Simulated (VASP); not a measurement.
Wanted: the native input for a VASP 6.6.1 run.

```
Task                   : single point
Functional             : PBE
Potentials or basis    : VASP PAW PBE potentials, release 64 (Sn_d, Te)
Cutoff                 : 520 eV
k mesh                 : 10 × 10 × 10
Occupations            : gaussian, width 0.03 eV
Spin                   : no spin polarisation
Dipole correction      : no
Further INCAR settings : ALGO = Normal; EDIFF = 1e-06; NBANDS = 17
```

The structure of SnTe lies in POSCAR:

```
SnTe
1.0
    0.0000000000      3.1526270851      3.1526270851
    3.1526270851      0.0000000000      3.1526270851
    3.1526270851      3.1526270851      0.0000000000
Sn Te
1 1
Direct
    0.0000000000      0.0000000000      0.0000000000
    0.5000000000      0.5000000000      0.5000000000
```

One way to write it, as run:

INCAR

```
SYSTEM = SnTe
  PREC = Accurate
  ENCUT = 520
  EDIFF = 1E-6
  ISMEAR = 0
  SIGMA = 0.03
  LREAL = .False.
  LASPH = .True.
  NELM = 100
  ALGO = Normal
  ISIF = 2
  LWAVE = .False.
  LCHARG = .False.
  GGA = PE
  NBANDS = 17
```

KPOINTS

```
regular mesh
0
Gamma
  10 10 10
  0 0 0
```

Potentials or basis: VASP PAW PBE potentials, release 64 (Sn_d, Te).

Command:

```bash
$ cat potpaw_PBE.64/Sn_d/POTCAR potpaw_PBE.64/Te/POTCAR > POTCAR
$ mpirun -np 1 vasp_std > vasp.out
```

It gave:

| Item | Value |
| --- | --- |
| Pressure | 2.1 GPa |
| Band gap on the k mesh | 0.09 eV |

Caveat: semilocal functionals underestimate gaps, and a narrow one can read as zero; spin-orbit coupling is left out, which moves the levels of the heavy elements.

Wall time 21 s on 1 thread of Intel(R) Xeon(R) 6975P-C (Granite Rapids), with other jobs on the host, peak memory 0.22 GiB.
